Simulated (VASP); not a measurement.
# Zn (P6_3/mmc) in VASP: notebook, part 2 of 2

VASP 6.6.1. Earlier steps stand in the parts before.

## (5) Single point, PBE (strain -0.0150 x Voigt [1, 1, 0, 0, 0, 0])

INCAR reads:

```
ALGO = Fast
EDIFF = 1E-6
ENCUT = 520
GGA = PE
ISIF = 2
ISMEAR = 0
LASPH = True
LCHARG = False
LREAL = False
LWAVE = False
NBANDS = 19
NELM = 80
PREC = Accurate
SIGMA = 0.15
```

KPOINTS reads:

```
k-points
0
Gamma
  24 24 10
```

POSCAR reads:

```
Zn
1.0
    2.6248260824      0.0000000000      0.0000000000
   -1.3124130412      2.2731660679      0.0000000000
    0.0000000000      0.0000000000      4.9467000000
Zn
2
Direct
    0.3333333333      0.6666666667      0.2500000000
    0.6666666667      0.3333333333      0.7500000000
```

Potentials or basis: VASP PAW PBE potentials, release 64 (Zn).

On the command line:

```bash
> cat potpaw_PBE.64/Zn/POTCAR > POTCAR
> mpirun -np 1 vasp_std > vasp.out
```

OUTCAR:

```text
EDIFF = 1E-6
   ENCUT = 520
   GGA = PE
   ISIF = 2
   ISMEAR = 0
   LASPH = True
   LREAL = False
   NELM = 80
   PREC = Accurate

 ion  position               nearest neighbor table
   1  0.333  0.667  0.250-   2 2.90   2 2.90   2 2.90   2 2.90   2 2.90   2 2.90
   2  0.667  0.333  0.750-   1 2.90   1 2.90   1 2.90   1 2.90   1 2.90   1 2.90

  LATTYP: Found a hexagonal cell.
 ALAT       =     2.6248260824
 C/A-ratio  =     1.8845820046

  Lattice vectors:

 A1 = (   2.6248260824,   0.0000000000,   0.0000000000)
 A2 = (  -1.3124130412,   2.2731660679,   0.0000000000)
 A3 = (   0.0000000000,   0.0000000000,   4.9467000000)

Analysis of symmetry for initial positions (statically):
=====================================================================
 Subroutine PRICEL returns:
 Original cell was already a primitive cell.

 Routine SETGRP: Setting up the symmetry group for a
 hexagonal supercell.

 Subroutine GETGRP returns: Found 24 space group operations
 (whereof 12 operations were pure point group operations)
 out of a pool of 24 trial point group operations.

The static configuration has the point symmetry D_3d.
[... 157 lines left out ...]
 Free energy of the ion-electron system (eV)
  ---------------------------------------------------
  ext. energy  EPLUGINS =         0.00000000
  ---------------------------------------------------
  free energy    TOTEN  =        -2.21125112 eV

  energy without entropy =       -2.20779061  energy(sigma->0) =       -2.20952086

 E-fermi :   3.2836     XC(G=0): -11.7064

 val. band max:        3.2519728012   @ k =   0.0833   0.0833   0.2000
 cond. band min:       3.3027523164   @ k =   0.1250   0.0417   0.2000
 fundamental gap:      0.0507795151
 Fermi energy:         3.2835689130

 k-point     1 :       0.0000    0.0000    0.0000
  band No.  band energies     occupation
      1      -7.3190      2.00000
      2      -5.4566      2.00000
      3      -4.7078      2.00000
      4      -4.4446      2.00000
      5      -4.4446      2.00000
      6      -4.3952      2.00000
[... 505 lines left out ...]
      6      -4.2766      2.00000
[... 11 lines left out ...]
     18      18.6723      0.00000
     19      18.8221      0.00000

 [... further k-points ...]
[... 5 lines left out ...]
  --------------------------------------------------------------------------------------
  -------------------------------------------------------------------------------------
  Total        0.5920984      0.5920984      0.5665875     -0.0000000     -0.0000000      0.0000000
  in kB       32.1408360     32.1408360     30.7560310     -0.0000000     -0.0000000      0.0000000
  external PRESSURE =      31.6792343 kB  Pullay stress =       0.0000000 kB

 VOLUME and BASIS-vectors are now :
 -----------------------------------------------------------------------------
  energy-cutoff  :      520.00
  volume of cell :       29.52
      direct lattice vectors                 reciprocal lattice vectors
     2.624826082  0.000000000  0.000000000     0.380977622  0.219957533  0.000000000
    -1.312413041  2.273166068  0.000000000     0.000000000  0.439915066  0.000000000
     0.000000000  0.000000000  4.946700000     0.000000000  0.000000000  0.202154972

 POSITION                                       TOTAL-FORCE (eV/Angst)
 -----------------------------------------------------------------------------------
     -0.00000      1.51544      1.23667        -0.000000      0.000000      0.000000
      1.31241      0.75772      3.71002         0.000000     -0.000000      0.000000
 -----------------------------------------------------------------------------------
    total drift:                               -0.000000      0.000000      0.000000

  FREE ENERGIE OF THE ION-ELECTRON SYSTEM (eV)
  ---------------------------------------------------
  free  energy   TOTEN  =        -2.2112511158 eV

  energy  without entropy=       -2.2077906086  energy(sigma->0) =       -2.20952086
```

OSZICAR:

```text
N       E                     dE             d eps       ncg     rms          rms(c)
DAV:   1     0.113449805701E+03    0.11345E+03   -0.12382E+04 14388   0.201E+03
DAV:   2     0.268700152585E+01   -0.11076E+03   -0.10695E+03 13996   0.298E+02
DAV:   3    -0.240796569352E+01   -0.50950E+01   -0.50752E+01 15492   0.700E+01
DAV:   4    -0.243766361537E+01   -0.29698E-01   -0.29690E-01 15248   0.549E+00
DAV:   5    -0.243770097297E+01   -0.37358E-04   -0.37357E-04 15173   0.177E-01    0.427E+00
RMM:   6    -0.222610289505E+01    0.21160E+00   -0.77107E-01 16044   0.105E+01    0.322E+00
RMM:   7    -0.221687594018E+01    0.92270E-02   -0.22767E-02 16571   0.212E+00    0.160E+00
RMM:   8    -0.221129456331E+01    0.55814E-02   -0.57528E-03 15717   0.678E-01    0.114E-01
RMM:   9    -0.221128981346E+01    0.47498E-05   -0.15649E-03 17026   0.561E-01    0.970E-02
RMM:  10    -0.221124915710E+01    0.40656E-04   -0.21208E-04 16767   0.157E-01    0.464E-03
RMM:  11    -0.221125120990E+01   -0.20528E-05   -0.16660E-05 16359   0.447E-02    0.444E-03
RMM:  12    -0.221125111577E+01    0.94131E-07   -0.36743E-06 13457   0.233E-02
   1 F= -.22112511E+01 E0= -.22095209E+01  d E =-.346051E-02
```

stdout:

```text
POSCAR found type information on POSCAR Zn
 POSCAR found :  1 types and       2 ions
 scaLAPACK will be used
 LDA part: xc-table for (Slater+PW92), standard interpolation
 POSCAR, INCAR and KPOINTS ok, starting setup
 FFT: planning ... GRIDC
 FFT: planning ... GRID_SOFT
 FFT: planning ... GRID
 WAVECAR not read
 entering main loop
WARNING in EDDRMM: call to ZHEGV failed, returncode =   8  4     19
WARNING in EDDRMM: call to ZHEGV failed, returncode =   6  3     19
WARNING in EDDRMM: call to ZHEGV failed, returncode =   8  4     15
WARNING in EDDRMM: call to ZHEGV failed, returncode =   8  4     19
WARNING in EDDRMM: call to ZHEGV failed, returncode =   8  4     18
```

Run time: 3.6 min. Hardware: 1 thread of Intel Xeon 8259CL, shared host; peak memory 0.27 GiB.

What came out:

- Free energy: -2.2113 eV
- Pressure: 3.2 GPa
- Band gap on the k mesh: zero (bands 12 and 13 overlap by 4.70 eV)

Caveat: the cell differs from its parent crystal (strain -0.0150 x Voigt [1, 1, 0, 0, 0, 0]); the cell stands under pressure.

## (6) Overview

| cell | further INCAR settings | gap on the mesh (eV) | pressure (GPa) |
| --- | --- | --- | --- |
| a = 2.505, b = 2.505, c = 4.947 Å, angles 90.0, 90.0, 120.0°, 2 atoms | ALGO = Fast; EDIFF = 1e-06; NBANDS = 19 | none | 15.3 |
| a = 2.545, b = 2.545, c = 4.947 Å, angles 90.0, 90.0, 120.0°, 2 atoms | ALGO = Fast; EDIFF = 1e-07; NBANDS = 19 | none | 10.3 |
| a = 2.585, b = 2.585, c = 4.947 Å, angles 90.0, 90.0, 120.0°, 2 atoms | ALGO = Fast; EDIFF = 1e-07; NBANDS = 19 | none | 6.2 |
| a = 2.625, b = 2.625, c = 4.947 Å, angles 90.0, 90.0, 120.0°, 2 atoms | ALGO = Fast; EDIFF = 1e-06; NBANDS = 19 | none | 3.2 |

Alike in all rows: task single point; level PBE; potentials or basis VASP PAW PBE potentials, release 64 (Zn); no spin polarisation; k mesh 24 × 24 × 10; cutoff (eV) 520; smearing gaussian 0.15 eV.

Caveats: the cell stands under pressure (at least some runs); the stress differs along the axes, from 8 to 19 GPa (at least some runs); the stress differs along the axes, from 6 to 13 GPa (at least some runs).

Absolute energies hang on the potentials; compare differences alone.

The gap in the log of VASP goes by the Fermi energy; the results here count the filled bands.